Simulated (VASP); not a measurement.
# Te2Pb (R-3m) in VASP: single point with PBE

Aim: the single point of Te2Pb with PBE.

All numbers are computed with VASP 6.6.1; they aren't measurements. Logs are shortened: lines on timing, memory, paths and dates and some standing lists are left out, and cuts for length are marked.

### 1 The cell of the first run

Symmetry: R-3m, No. 166, trigonal system. The conventional cell has a = 4.254 Å, b = 4.254 Å, c = 18.793 Å, α = 90.00°, β = 90.00°, γ = 120.00°. Within 4.4 Å of Pb (site symmetry -3m) lie 8 Te at 3.13 to 4.32 Å and 6 Pb at 4.25 Å. Te (site symmetry 3m) has 4 Pb at 3.13 to 4.32 Å and 9 Te at 3.41 to 4.25 Å within 4.4 Å.

### 2 Single point, PBE

INCAR

```
SYSTEM = Te2Pb
  PREC = Accurate
  ENCUT = 520
  EDIFF = 1E-6
  ISMEAR = -1
  SIGMA = 0.02
  LREAL = .False.
  LASPH = .True.
  NELM = 60
  ALGO = Normal
  ISIF = 2
  LWAVE = .False.
  LCHARG = .True.
  GGA = PE
  LELF = .True.
  LVHAR = .True.
  NBANDS = 20
```

KPOINTS

```
Automatic mesh
0
Gamma
  8 8 8
  0 0 0
```

POSCAR

```
Te2Pb
1.0
    2.1269962075      1.2280218329      6.2642069327
   -2.1269962075      1.2280218329      6.2642069327
    0.0000000000     -2.4560436659      6.2642069327
Pb Te
1 2
Direct
    0.0000000000      0.0000000000      0.0000000000
    0.2297518146      0.2297518146      0.2297518146
    0.7702481854      0.7702481854      0.7702481854
```

Potentials or basis: VASP PAW PBE potentials, release 64 (Pb_d, Te).

On the command line:

```
> cat potpaw_PBE.64/Pb_d/POTCAR potpaw_PBE.64/Te/POTCAR > POTCAR
> mpirun -np 1 vasp_std > vasp.out
```

OUTCAR:

```text
SYSTEM = Te2Pb
   PREC = Accurate
   ENCUT = 520
   EDIFF = 1E-6
   ISMEAR = -1
   LREAL = .False.
   LASPH = .True.
   NELM = 60
   ISIF = 2
   GGA = PE

 ion  position               nearest neighbor table
   1  0.000  0.000  0.000-   3 3.13   2 3.13   3 3.13   3 3.13   2 3.13   2 3.13
   2  0.230  0.230  0.230-   1 3.13   1 3.13   1 3.13   3 3.41   3 3.41   3 3.41
   3  0.770  0.770  0.770-   1 3.13   1 3.13   1 3.13   2 3.41   2 3.41   2 3.41

  LATTYP: Found a trigonal (rhomboedric) cell.
 ALAT       =     6.7284796934
 COS(alpha) =     0.8001383196

  Lattice vectors:

 A1 = (   2.1269962075,   1.2280218329,   6.2642069327)
 A2 = (  -2.1269962075,   1.2280218329,   6.2642069327)
 A3 = (   0.0000000000,  -2.4560436659,   6.2642069327)

Analysis of symmetry for initial positions (statically):
=====================================================================
 Subroutine PRICEL returns:
 Original cell was already a primitive cell.

 Routine SETGRP: Setting up the symmetry group for a
 trigonal (rhombohedral) supercell.

 Subroutine GETGRP returns: Found 12 space group operations
 (whereof 12 operations were pure point group operations)
 out of a pool of 12 trial point group operations.

The static configuration has the point symmetry D_3d.

Analysis of symmetry for dynamics (positions and initial velocities):
=====================================================================
 Subroutine PRICEL returns:
 Original cell was already a primitive cell.

 Routine SETGRP: Setting up the symmetry group for a
 trigonal (rhombohedral) supercell.

 Subroutine GETGRP returns: Found 12 space group operations
 (whereof 12 operations were pure point group operations)
 out of a pool of 12 trial point group operations.

The dynamic configuration has the point symmetry D_3d.

 Subroutine INISYM returns: Found 12 space group operations
 (whereof 12 operations are pure point group operations),
 and found     1 'primitive' translations

----------------------------------------------------------------------------------------

                                     Primitive cell

  volume of cell :      98.1726

  direct lattice vectors                    reciprocal lattice vectors
     2.126996207  1.228021833  6.264206933     0.235073292  0.135719628  0.053212376
    -2.126996207  1.228021833  6.264206933    -0.235073292  0.135719628  0.053212376
     0.000000000 -2.456043666  6.264206933     0.000000000 -0.271439257  0.053212376

  length of vectors
     6.728479693  6.728479693  6.728479693     0.276605905  0.276605905  0.276605905

  position of ions in fractional coordinates (direct lattice)
     0.000000000  0.000000000  0.000000000
     0.229751815  0.229751815  0.229751815
     0.770248185  0.770248185  0.770248185

  ion indices of the primitive-cell ions
   primitive index   ion index
                 1           1
                 2           2
                 3           3

----------------------------------------------------------------------------------------

 KPOINTS: Automatic mesh

Automatic generation of k-mesh.
 Grid dimensions read from file:
 generate k-points for:    8    8    8

 Generating k-lattice:

  Cartesian coordinates                     Fractional coordinates (reciprocal lattice)
     0.029384161  0.016964954  0.006651547     0.125000000  0.000000000  0.000000000
    -0.029384161  0.016964954  0.006651547     0.000000000  0.125000000  0.000000000
     0.000000000 -0.033929907  0.006651547     0.000000000  0.000000000  0.125000000

  Length of vectors
     0.034575738  0.034575738  0.034575738

  Shift w.r.t. Gamma in fractional coordinates (k-lattice)
     0.000000000  0.000000000  0.000000000

 Subroutine IBZKPT returns following result:
 ===========================================

 Found     65 irreducible k-points:

 Following reciprocal coordinates:
            Coordinates               Weight
  0.000000  0.000000  0.000000      1.000000
  0.125000  0.000000  0.000000      6.000000
  0.250000  0.000000  0.000000      6.000000
  0.375000  0.000000 -0.000000      6.000000
  0.500000  0.000000  0.000000      3.000000
  0.125000  0.125000  0.000000      6.000000
[... 16 lines left out ...]
  0.250000  0.125000  0.125000      6.000000
  0.375000  0.125000  0.125000      6.000000
 [... further k-points ...]
   k-points           NKPTS =     65   k-points in BZ     NKDIM =     65   number of bands    NBANDS=     20
   number of dos      NEDOS =    301   number of ions     NIONS =      3
   total plane-waves  NPLWV = 125000
   dimension x,y,z NGX =    50 NGY =   50 NGZ =   50
   dimension x,y,z NGXF=   100 NGYF=  100 NGZF=  100
   ions per type =               1   2
   NGX,Y,Z   is equivalent  to a cutoff of  12.35, 12.35, 12.35 a.u.
   NGXF,Y,Z  is equivalent  to a cutoff of  24.71, 24.71, 24.71 a.u.
 SYSTEM =  Te2Pb
   PREC   = accura    normal or accurate (medium, high low for compatibility)
   ISTART =      0    job   : 0-new  1-cont  2-samecut
   ICHARG =      2    charge: 1-file 2-atom 10-const
   ISPIN  =      1    spin polarized calculation?
   LNONCOLLINEAR =      F non collinear calculations
   LSORBIT =      F    spin-orbit coupling
   LASPH  =      T    aspherical Exc in radial PAW
   ENCUT  =  520.0 eV  38.22 Ry    6.18 a.u.  12.51 12.51 12.51*2*pi/ulx,y,z
   NELM   =     60;   NELMIN=  2; NELMDL= -5     # of ELM steps
   EDIFF  = 0.1E-05   stopping-criterion for ELM
   LREAL  =      F    real-space projection
   EDIFFG = 0.1E-04   stopping-criterion for IOM
   NSW    =      0    number of steps for IOM
   IBRION =     -1    ionic relax: 0-MD 1-quasi-New 2-CG
   NFREE  =      0    steps in history (QN), initial steepest desc. (CG)
   ISIF   =      2    stress and relaxation
   ISYM   =      2    0-nonsym 1-usesym 2-fastsym
   POTIM  = 0.5000    time-step for ionic-motion
   TEBEG  =    0.0;   TEEND  =   0.0 temperature during run
   PSTRESS=    0.0 pullay stress
   NELECT =      26.0000    total number of electrons
   NUPDOWN=      -1.0000    fix difference up-down
   EMIN   =  10.00;   EMAX   =-10.00  energy-range for DOS
   EFERMI =   0.00;   METHOD = LEGACY
   ISMEAR =    -1;   SIGMA  =   0.02  broadening in eV -4-tet -1-fermi 0-gaus
   EFERMI_NEDOS =   21; number of points for ismear=-14 and -15
   IALGO  =     38    algorithm
   IMIX   =      4    mixing-type and parameters
     AMIX     =   0.40;   BMIX     =  1.00
     AMIX_MAG =   1.60;   BMIX_MAG =  1.00
  volume/ion in A,a.u.               =      32.72       220.83
  Fermi-wavevector in a.u.,A,eV,Ry     =   1.051322  1.986711 15.038229  1.105279
  Thomas-Fermi vector in A             =   2.186361
   LORBIT       =      0    0 simple, 1 ext, 2 COOP (PROOUT), +10 PAW based schemes
   GGA     = PE    functional components
   LHFCALC =     F    Hartree Fock is set to
   AEXX    =    0.0000 exact exchange contribution
   IVDW    =     0    specifies the selected vdW correction
   LEPSILON=     F    determine dielectric tensor
   LRPA    =     F    only Hartree local field effects (RPA)
 non-spin polarized calculation
  energy-cutoff  :      520.00
  volume of cell :       98.17
 maximum number of plane-waves:      2660
   NGX = 25   NGY = 25   NGZ = 25

 number of electron      26.0000001 magnetization

 Free energy of the ion-electron system (eV)
  ---------------------------------------------------
  ext. energy  EPLUGINS =         0.00000000
  ---------------------------------------------------
  free energy    TOTEN  =        -9.87949852 eV

  energy without entropy =       -9.87558296  energy(sigma->0) =       -9.87754074

 E-fermi :   5.9441     XC(G=0):  -9.4068

 val. band max:        5.9431512751   @ k =   0.1250   0.1250   0.1250
 cond. band min:       5.9526575598   @ k =  -0.3750   0.5000   0.2500
 fundamental gap:      0.0095062847
 Fermi energy:         5.9440798158

 k-point     1 :       0.0000    0.0000    0.0000
  band No.  band energies     occupation
      1     -10.7912      2.00000
      2     -10.7912      2.00000
      3     -10.7588      2.00000
      4     -10.7448      2.00000
      5     -10.7448      2.00000
      6      -6.6280      2.00000
[... 12 lines left out ...]
     19      12.5588      0.00000
     20      12.5588      0.00000

 k-point     2 :       0.1250    0.0000    0.0000
  band No.  band energies     occupation
      1     -10.7981      2.00000
      2     -10.7866      2.00000
      3     -10.7553      2.00000
      4     -10.7479      2.00000
      5     -10.7438      2.00000
      6      -6.4874      2.00000
[... 12 lines left out ...]
     19      12.9550      0.00000
     20      12.9591      0.00000

 k-point     3 :       0.2500    0.0000    0.0000
  band No.  band energies     occupation
      1     -10.8171      2.00000
      2     -10.7784      2.00000
      3     -10.7577      2.00000
      4     -10.7424      2.00000
      5     -10.7383      2.00000
      6      -6.0791      2.00000
[... 12 lines left out ...]
     19      13.0309      0.00000
     20      13.3642      0.00000

 k-point     4 :       0.3750    0.0000   -0.0000
  band No.  band energies     occupation
      1     -10.8376      2.00000
      2     -10.7747      2.00000
      3     -10.7639      2.00000
      4     -10.7317      2.00000
      5     -10.7284      2.00000
      6      -5.4680      2.00000
[... 12 lines left out ...]
     19      13.3047      0.00000
     20      14.2711      0.00000

 k-point     5 :       0.5000    0.0000    0.0000
  band No.  band energies     occupation
      1     -10.8463      2.00000
      2     -10.7741      2.00000
      3     -10.7664      2.00000
      4     -10.7272      2.00000
      5     -10.7232      2.00000
      6      -4.9623      2.00000
[... 12 lines left out ...]
     19      13.1790      0.00000
     20      14.9490      0.00000

 k-point     6 :       0.1250    0.1250    0.0000
  band No.  band energies     occupation
      1     -10.7981      2.00000
      2     -10.7866      2.00000
      3     -10.7551      2.00000
      4     -10.7480      2.00000
      5     -10.7437      2.00000
      6      -6.4709      2.00000
[... 12 lines left out ...]
     19      12.8218      0.00000
     20      12.9068      0.00000

 k-point     7 :       0.2500    0.1250    0.0000
  band No.  band energies     occupation
      1     -10.8091      2.00000
      2     -10.7827      2.00000
      3     -10.7523      2.00000
      4     -10.7500      2.00000
      5     -10.7390      2.00000
      6      -6.1810      2.00000
[... 12 lines left out ...]
     19      12.6061      0.00000
     20      12.9387      0.00000
[... 277 lines left out ...]
 k-point    20 :      -0.3750    0.3750    0.0000
  band No.  band energies     occupation
      1     -10.8240      2.00000
      2     -10.7988      2.00000
      3     -10.7502      2.00000
      4     -10.7354      2.00000
      5     -10.7293      2.00000
      6      -4.7374      2.00000
[... 12 lines left out ...]
     19      13.9183      0.00000
     20      14.4567      0.00000

 k-point    21 :       0.5000    0.5000    0.0000
  band No.  band energies     occupation
      1     -10.8462      2.00000
      2     -10.7737      2.00000
      3     -10.7661      2.00000
      4     -10.7266      2.00000
      5     -10.7231      2.00000
      6      -5.0376      2.00000
[... 12 lines left out ...]
     19      12.8208      0.00000
     20      15.9462      0.00000

 k-point    22 :       0.1250    0.1250    0.1250
  band No.  band energies     occupation
      1     -10.7911      2.00000
      2     -10.7911      2.00000
      3     -10.7585      2.00000
      4     -10.7448      2.00000
      5     -10.7448      2.00000
      6      -6.5763      2.00000
[... 12 lines left out ...]
     19      12.6614      0.00000
     20      12.6616      0.00000

 k-point    23 :       0.2500    0.1250    0.1250
  band No.  band energies     occupation
      1     -10.7981      2.00000
      2     -10.7866      2.00000
      3     -10.7551      2.00000
      4     -10.7478      2.00000
      5     -10.7438      2.00000
      6      -6.4015      2.00000
[... 12 lines left out ...]
     19      12.3682      0.00000
     20      12.8169      0.00000

 k-point    24 :       0.3750    0.1250    0.1250
  band No.  band energies     occupation
      1     -10.8173      2.00000
      2     -10.7784      2.00000
      3     -10.7578      2.00000
      4     -10.7421      2.00000
      5     -10.7383      2.00000
      6      -5.9619      2.00000
[... 12 lines left out ...]
     19      12.5927      0.00000
     20      13.4758      0.00000

 [... further k-points ...]

------------------------ aborting loop because EDIFF is reached ----------------------------------------

  FORCE on cell =-STRESS in cart. coord.  units (eV):
  Direction    XX          YY          ZZ          XY          YZ          ZX
  --------------------------------------------------------------------------------------
  -------------------------------------------------------------------------------------
  Total        0.9156544      0.9156544      0.9705815     -0.0000000     -0.0000000     -0.0000000
  in kB       14.9434895     14.9434895     15.8399006     -0.0000000     -0.0000000     -0.0000000
  external PRESSURE =      15.2422932 kB  Pullay stress =       0.0000000 kB

 VOLUME and BASIS-vectors are now :
 -----------------------------------------------------------------------------
  energy-cutoff  :      520.00
  volume of cell :       98.17
      direct lattice vectors                 reciprocal lattice vectors
     2.126996207  1.228021833  6.264206933     0.235073292  0.135719628  0.053212376
    -2.126996207  1.228021833  6.264206933    -0.235073292  0.135719628  0.053212376
     0.000000000 -2.456043666  6.264206933     0.000000000 -0.271439257  0.053212376

 POSITION                                       TOTAL-FORCE (eV/Angst)
 -----------------------------------------------------------------------------------
      0.00000      0.00000      0.00000         0.000000     -0.000000     -0.000000
      0.00000     -0.00000      4.31764         0.000000      0.000000     -0.209668
      0.00000     -0.00000     14.47498         0.000000     -0.000000      0.209668
 -----------------------------------------------------------------------------------
    total drift:                               -0.000000     -0.000000      0.000000

  FREE ENERGIE OF THE ION-ELECTRON SYSTEM (eV)
  ---------------------------------------------------
  free  energy   TOTEN  =        -9.8794985160 eV

  energy  without entropy=       -9.8755829601  energy(sigma->0) =       -9.87754074
```

It took 5 min on 1 thread of Intel Xeon 8481C, shared host; peak memory 0.41 GiB.

Results:

```
Free energy            : -9.8795 eV
Pressure               : 1.5 GPa
Largest force          : 0.210 eV/Å
Band gap on the k mesh : zero (bands 13 and 14 overlap by 0.93 eV)
```

Forces in eV/Å, atoms in the order of the input:
```
Pb   0.000  0.000  0.000
Te   0.000  0.000 -0.210
Te   0.000  0.000  0.210
```

Caveat: spin-orbit coupling is left out, which moves the levels of the heavy elements.
